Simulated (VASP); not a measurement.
# SnO2 in VASP: single point with PBE

Aim: the single point of SnO2 with PBE.

Everything below comes from runs of VASP 6.6.1. Logs are shortened: lines on timing, memory, paths and dates and some standing lists are left out, and cuts for length are marked.

### 1 The cell of the first run

The cell holds a slab with vacuum, 18 atoms: a = 3.210 Å, b = 6.746 Å, c = 23.350 Å, α = 90.00°, β = 90.00°, γ = 90.00°.

### 2 Single point, PBE

The input, INCAR:

```
SYSTEM = SnO2
ALGO = Normal ; DIPOL = 0.5 0.5 0.500
EDIFF = 1E-6 ; ENCUT = 520
GGA = PE ; GGA_COMPAT = .False.
IDIPOL = 3 ; ISIF = 2
ISMEAR = 0 ; LASPH = .True.
LCHARG = .False. ; LDIPOL = .True.
LREAL = .False. ; LWAVE = .False.
NBANDS = 93 ; NELM = 120
NELMDL = -8 ; PREC = Accurate
SIGMA = 0.03
```

The input, KPOINTS:

```
k-points
0
Gamma
  5 3 1
  0 0 0
```

The input, POSCAR:

```
SnO2
1.0
    3.2100000000      0.0000000000      0.0000000000
    0.0000000000      6.7457987000      0.0000000000
    0.0000000000      0.0000000000     23.3496000000
O Sn
12 6
Direct
    0.0000000000      0.0000000000      0.2958043012
    0.5000000000      0.3145536495      0.3450481871
    0.5000000000      0.6854463505      0.3450481871
    0.0000000000      0.0000000000      0.4103710224
    0.0000000000      0.5000000000      0.4432052059
    0.5000000000      0.8019038515      0.5000000188
    0.5000000000      0.1980961485      0.5000000188
    0.0000000000      0.5000000000      0.5567947687
    0.0000000000      1.0000000000      0.5896290691
    0.5000000000      0.3145536112      0.6549517919
    0.5000000000      0.6854463888      0.6549517919
    0.0000000000      0.0000000000      0.7041956505
    0.0000000000      0.5000000000      0.3566702019
    0.5000000000      0.0000000000      0.3471187556
    0.0000000000      0.0000000000      0.5000000488
    0.5000000000      0.5000000000      0.4999999903
    0.0000000000      0.5000000000      0.6433297591
    0.5000000000      0.0000000000      0.6528812312
```

Potentials or basis: VASP PAW PBE potentials, release 64 (O, Sn_d).

Started as:

```console
$ cat potpaw_PBE.64/O/POTCAR potpaw_PBE.64/Sn_d/POTCAR > POTCAR
$ mpirun -np 1 vasp_std > vasp.out
```

OUTCAR:

```text
SYSTEM = SnO2
   EDIFF = 1E-6
   ENCUT = 520
   GGA = PE
   ISIF = 2
   ISMEAR = 0
   LASPH = .True.
   LREAL = .False.
   NELM = 120
   NELMDL = -8
   PREC = Accurate

 ion  position               nearest neighbor table
   1  0.000  0.000  0.296-  14 2.00  14 2.00
   2  0.500  0.315  0.345-  13 2.05  13 2.05  14 2.12
   3  0.500  0.685  0.345-  13 2.05  13 2.05  14 2.12
   4  0.000  0.000  0.410-  15 2.09  14 2.18  14 2.18
   5  0.000  0.500  0.443-  13 2.02  16 2.08  16 2.08
   6  0.500  0.802  0.500-  16 2.04  15 2.09  15 2.09
   7  0.500  0.198  0.500-  16 2.04  15 2.09  15 2.09
   8  0.000  0.500  0.557-  17 2.02  16 2.08  16 2.08
   9  0.000  0.000  0.590-  15 2.09  18 2.18  18 2.18
  10  0.500  0.315  0.655-  17 2.05  17 2.05  18 2.12
  11  0.500  0.685  0.655-  17 2.05  17 2.05  18 2.12
  12  0.000  0.000  0.704-  18 2.00  18 2.00
  13  0.000  0.500  0.357-   5 2.02   3 2.05   2 2.05   2 2.05   3 2.05  16 3.71  16 3.71  14 3.74
                            14 3.74  14 3.74  14 3.74
  14  0.500  0.000  0.347-   1 2.00   1 2.00   3 2.12   2 2.12   4 2.18   4 2.18  13 3.74  13 3.74
                            13 3.74  13 3.74
  15  0.000  0.000  0.500-   6 2.09   7 2.09   6 2.09   7 2.09   9 2.09   4 2.09  16 3.74  16 3.74
                            16 3.74  16 3.74
  16  0.500  0.500  0.500-   6 2.04   7 2.04   8 2.08   8 2.08   5 2.08   5 2.08  17 3.71  17 3.71
                            13 3.71  13 3.71  15 3.74  15 3.74  15 3.74  15 3.74
  17  0.000  0.500  0.643-   8 2.02  10 2.05  11 2.05  10 2.05  11 2.05  16 3.71  16 3.71  18 3.74
                            18 3.74  18 3.74  18 3.74
  18  0.500  0.000  0.653-  12 2.00  12 2.00  10 2.12  11 2.12   9 2.18   9 2.18  17 3.74  17 3.74
                            17 3.74  17 3.74

  LATTYP: Found a simple orthorhombic cell.
 ALAT       =     3.2100000000
 B/A-ratio  =     2.1014949221
 C/A-ratio  =     7.2740186916

  Lattice vectors:

 A1 = (   3.2100000000,   0.0000000000,   0.0000000000)
 A2 = (   0.0000000000,   6.7457987000,   0.0000000000)
 A3 = (   0.0000000000,   0.0000000000,  23.3496000000)

Analysis of symmetry for initial positions (statically):
=====================================================================
 Subroutine PRICEL returns:
 Original cell was already a primitive cell.

 Routine SETGRP: Setting up the symmetry group for a
 simple orthorhombic supercell.

 Subroutine GETGRP returns: Found  8 space group operations
 (whereof  8 operations were pure point group operations)
 out of a pool of  8 trial point group operations.

The static configuration has the point symmetry D_2h.

Analysis of symmetry for dynamics (positions and initial velocities):
=====================================================================
 Subroutine PRICEL returns:
 Original cell was already a primitive cell.

 Routine SETGRP: Setting up the symmetry group for a
 simple orthorhombic supercell.

 Subroutine GETGRP returns: Found  8 space group operations
 (whereof  8 operations were pure point group operations)
 out of a pool of  8 trial point group operations.

The dynamic configuration has the point symmetry D_2h.

 Subroutine INISYM returns: Found  8 space group operations
 (whereof  8 operations are pure point group operations),
 and found     1 'primitive' translations

----------------------------------------------------------------------------------------

                                     Primitive cell

  volume of cell :     505.6126

  direct lattice vectors                    reciprocal lattice vectors
     3.210000000  0.000000000  0.000000000     0.311526480  0.000000000  0.000000000
     0.000000000  6.745798700  0.000000000     0.000000000  0.148240415  0.000000000
     0.000000000  0.000000000 23.349600000     0.000000000  0.000000000  0.042827286

  length of vectors
     3.210000000  6.745798700 23.349600000     0.311526480  0.148240415  0.042827286

  position of ions in fractional coordinates (direct lattice)
     0.000000000  0.000000000  0.295804301
     0.500000000  0.314553649  0.345048187
     0.500000000  0.685446351  0.345048187
     0.000000000  0.000000000  0.410371022
     0.000000000  0.500000000  0.443205206
     0.500000000  0.801903852  0.500000019
[... 10 lines left out ...]
     0.000000000  0.500000000  0.643329759
     0.500000000  0.000000000  0.652881231

  ion indices of the primitive-cell ions
   primitive index   ion index
                 1           1
                 2           2
                 3           3
                 4           4
                 5           5
                 6           6
[... 10 lines left out ...]
                17          17
                18          18

----------------------------------------------------------------------------------------

 KPOINTS: k-points

Automatic generation of k-mesh.
 Grid dimensions read from file:
 generate k-points for:    5    3    1

 Generating k-lattice:

  Cartesian coordinates                     Fractional coordinates (reciprocal lattice)
     0.062305296  0.000000000  0.000000000     0.200000000  0.000000000  0.000000000
     0.000000000  0.049413472  0.000000000     0.000000000  0.333333333  0.000000000
     0.000000000  0.000000000  0.042827286     0.000000000  0.000000000  1.000000000

  Length of vectors
     0.062305296  0.049413472  0.042827286

  Shift w.r.t. Gamma in fractional coordinates (k-lattice)
     0.000000000  0.000000000  0.000000000

 Subroutine IBZKPT returns following result:
 ===========================================

 Found      6 irreducible k-points:

 Following reciprocal coordinates:
            Coordinates               Weight
  0.000000  0.000000  0.000000      1.000000
  0.200000  0.000000  0.000000      2.000000
  0.400000  0.000000  0.000000      2.000000
  0.000000  0.333333  0.000000      2.000000
  0.200000  0.333333  0.000000      4.000000
  0.400000  0.333333  0.000000      4.000000
   k-points           NKPTS =      6   k-points in BZ     NKDIM =      6   number of bands    NBANDS=     93
   number of dos      NEDOS =    301   number of ions     NIONS =     18
   total plane-waves  NPLWV = 216000
   dimension x,y,z NGX =    24 NGY =   50 NGZ =  180
   dimension x,y,z NGXF=    48 NGYF=  100 NGZF=  360
   ions per type =              12   6
   NGX,Y,Z   is equivalent  to a cutoff of  12.43, 12.32, 12.82 a.u.
   NGXF,Y,Z  is equivalent  to a cutoff of  24.86, 24.64, 25.63 a.u.
 SYSTEM =  SnO2
   PREC   = accura    normal or accurate (medium, high low for compatibility)
   ISTART =      0    job   : 0-new  1-cont  2-samecut
   ICHARG =      2    charge: 1-file 2-atom 10-const
   ISPIN  =      1    spin polarized calculation?
   LNONCOLLINEAR =      F non collinear calculations
   LSORBIT =      F    spin-orbit coupling
   LASPH  =      T    aspherical Exc in radial PAW
   ENCUT  =  520.0 eV  38.22 Ry    6.18 a.u.   5.97 12.54 43.41*2*pi/ulx,y,z
   NELM   =    120;   NELMIN=  2; NELMDL= -8     # of ELM steps
   EDIFF  = 0.1E-05   stopping-criterion for ELM
   LREAL  =      F    real-space projection
   EDIFFG = 0.1E-04   stopping-criterion for IOM
   NSW    =      0    number of steps for IOM
   IBRION =     -1    ionic relax: 0-MD 1-quasi-New 2-CG
   NFREE  =      0    steps in history (QN), initial steepest desc. (CG)
   ISIF   =      2    stress and relaxation
   ISYM   =      2    0-nonsym 1-usesym 2-fastsym
   POTIM  = 0.5000    time-step for ionic-motion
   TEBEG  =    0.0;   TEEND  =   0.0 temperature during run
   PSTRESS=    0.0 pullay stress
   NELECT =     156.0000    total number of electrons
   NUPDOWN=      -1.0000    fix difference up-down
   EMIN   =  10.00;   EMAX   =-10.00  energy-range for DOS
   EFERMI =   0.00;   METHOD = LEGACY
   ISMEAR =     0;   SIGMA  =   0.03  broadening in eV -4-tet -1-fermi 0-gaus
   EFERMI_NEDOS =   21; number of points for ismear=-14 and -15
   IALGO  =     38    algorithm
   IMIX   =      4    mixing-type and parameters
     AMIX     =   0.40;   BMIX     =  1.00
     AMIX_MAG =   1.60;   BMIX_MAG =  1.00
  volume/ion in A,a.u.               =      28.09       189.56
  Fermi-wavevector in a.u.,A,eV,Ry     =   1.106226  2.090463 16.649930  1.223735
  Thomas-Fermi vector in A             =   2.242724
   LORBIT       =      0    0 simple, 1 ext, 2 COOP (PROOUT), +10 PAW based schemes
   GGA     = PE    functional components
   LHFCALC =     F    Hartree Fock is set to
   AEXX    =    0.0000 exact exchange contribution
   IVDW    =     0    specifies the selected vdW correction
   LEPSILON=     F    determine dielectric tensor
   LRPA    =     F    only Hartree local field effects (RPA)
 non-spin polarized calculation
 Gauss-broadening in eV      SIGMA  =   0.03
  energy-cutoff  :      520.00
  volume of cell :      505.61
 maximum number of plane-waves:     13682
 NGX is ok and might be reduce to    24
   NGX = 11   NGY = 25   NGZ = 87

 dipolmoment           0.000000      0.000000     -0.000000 electrons x Angstroem

 number of electron     156.0000008 magnetization

 dipolmoment           0.000000      0.000000      0.000000 electrons x Angstroem

 Free energy of the ion-electron system (eV)
  ---------------------------------------------------
  ext. energy  EPLUGINS =         0.00000000
  ---------------------------------------------------
  free energy    TOTEN  =      -108.99579742 eV

  energy without entropy =     -108.99579742  energy(sigma->0) =     -108.99579742

 E-fermi :  -1.1211     XC(G=0):  -5.4297

 val. band max:       -1.3085109292   @ k =   0.2000   0.0000   0.0000
 cond. band min:      -0.5452887374   @ k =   0.0000   0.0000   0.0000
 fundamental gap:      0.7632221919
 Fermi energy:        -1.1210927586

 k-point     1 :       0.0000    0.0000    0.0000
  band No.  band energies     occupation
      1     -23.3216      2.00000
      2     -23.2613      2.00000
      3     -22.9250      2.00000
      4     -22.5390      2.00000
      5     -22.5331      2.00000
      6     -22.5204      2.00000
[... 547 lines left out ...]
     89       6.4515      0.00000
     90       6.6720      0.00000
 [bands above 90 left out]

------------------------ aborting loop because EDIFF is reached ----------------------------------------

 vacuum level on the upper side and lower side of the slab       (xc-potential included)        -0.114        -0.113

  FORCE on cell =-STRESS in cart. coord.  units (eV):
  Direction    XX          YY          ZZ          XY          YZ          ZX
  --------------------------------------------------------------------------------------
  -------------------------------------------------------------------------------------
  Total        1.5851515     12.0250860      0.5067493     -0.0000000      0.0000000      0.0000000
  in kB        5.0230037     38.1049080      1.6057793     -0.0000000      0.0000000      0.0000000
  external PRESSURE =      14.9112303 kB  Pullay stress =       0.0000000 kB

 VOLUME and BASIS-vectors are now :
 -----------------------------------------------------------------------------
  energy-cutoff  :      520.00
  volume of cell :      505.61
      direct lattice vectors                 reciprocal lattice vectors
     3.210000000  0.000000000  0.000000000     0.311526480  0.000000000  0.000000000
     0.000000000  6.745798700  0.000000000     0.000000000  0.148240415  0.000000000
     0.000000000  0.000000000 23.349600000     0.000000000  0.000000000  0.042827286

 POSITION                                       TOTAL-FORCE (eV/Angst)
 -----------------------------------------------------------------------------------
      0.00000      0.00000      6.90691        -0.000000      0.000000     -0.063427
      1.60500      2.12192      8.05674         0.000000     -0.036007     -0.011907
      1.60500      4.62388      8.05674         0.000000      0.036007     -0.011907
      0.00000      0.00000      9.58200         0.000000      0.000000     -0.013312
      0.00000      3.37290     10.34866         0.000000      0.000000     -0.024375
      1.60500      5.40948     11.67480         0.000000     -0.007992      0.000000
[... 10 lines left out ...]
      0.00000      3.37290     15.02149         0.000000      0.000000      0.012745
      1.60500      0.00000     15.24452         0.000000     -0.000000     -0.019269
 -----------------------------------------------------------------------------------
    total drift:                                0.000000      0.000000      0.000196

  FREE ENERGIE OF THE ION-ELECTRON SYSTEM (eV)
  ---------------------------------------------------
  free  energy   TOTEN  =      -108.9957974212 eV

  energy  without entropy=     -108.9957974212  energy(sigma->0) =     -108.99579742

 vacuum level on the upper side and lower side of the slab         5.881         5.881
```

It took 12 min on 1 thread of Oxide Virtual Turin-like, shared host; peak memory 0.54 GiB.

Results:

```
Free energy            : -108.9958 eV
Largest force          : 0.063 eV/Å
Band gap on the k mesh : 0.76 eV (least direct gap 0.81 eV)
```

Forces on the atoms (eV/Å):
```
O    0.000  0.000 -0.063
O    0.000 -0.036 -0.012
O    0.000  0.036 -0.012
O    0.000  0.000 -0.013
O    0.000  0.000 -0.024
O    0.000 -0.008  0.000
O    0.000  0.008  0.000
O    0.000  0.000  0.024
O    0.000  0.000  0.013
O    0.000 -0.036  0.012
O    0.000  0.036  0.012
O    0.000  0.000  0.063
Sn   0.000  0.000 -0.013
Sn   0.000  0.000  0.019
Sn   0.000  0.000  0.000
Sn   0.000  0.000  0.000
Sn   0.000  0.000  0.013
Sn   0.000  0.000 -0.019
```

Caveat: semilocal functionals underestimate gaps, and a narrow one can read as zero; spin-orbit coupling is left out, which moves the levels of the heavy elements.
